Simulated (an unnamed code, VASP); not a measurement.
# AgBr: VASP beside the unnamed code

```
CELL_PARAMETERS angstrom
0.00000 2.89276 2.89276
2.89276 0.00000 2.89276
2.89276 2.89276 0.00000
ATOMIC_POSITIONS crystal
Ag 0.00000 0.00000 0.00000
Br 0.50000 0.50000 0.50000
```

Alike in both runs: task single point; functional PBE; k mesh 8 × 8 × 8; occupations fermi-dirac, width 0.02 eV; non-collinear spin, spin-orbit coupling.

|  | VASP | unnamed code |
| --- | --- | --- |
| version | VASP 6.6.1 | unnamed code |
| potentials or method | VASP PAW PBE potentials, release 64 (Ag, Br) | plane waves, PAW |
| plane-wave cutoff (eV) | 500 | 420 |
| valence electrons in the cell | 18 | 26 |

|  | VASP | unnamed code | unnamed code less VASP |
| --- | --- | --- | --- |
| pressure (GPa) | 1.2 | 1.2 | +0.02 |

VASP's potentials hold 18 valence electrons a cell and the unnamed code's 26, so a difference there can come from the potentials and not from the codes.

Time and hardware:

|  | VASP | unnamed code |
| --- | --- | --- |
| wall time | not given | 3 s |
| run on | 1 core | 2 threads |
| processor | virtual AMD Turin | Intel Xeon 6975P-C (Granite Rapids) |
| launch command | `mpirun -np 1 vasp_ncl > vasp.out` | `dft run input.yaml --threads 2 --pin off --max-ram 2211MiB --backend cpu --events-out ev --progress --plain --runs-dir out` |

Each time is that of a single run on a host shared with other jobs, which can slow it. A run may also have computed things that aren't shown. The unnamed code was a development build. These times show the scale of the cost.
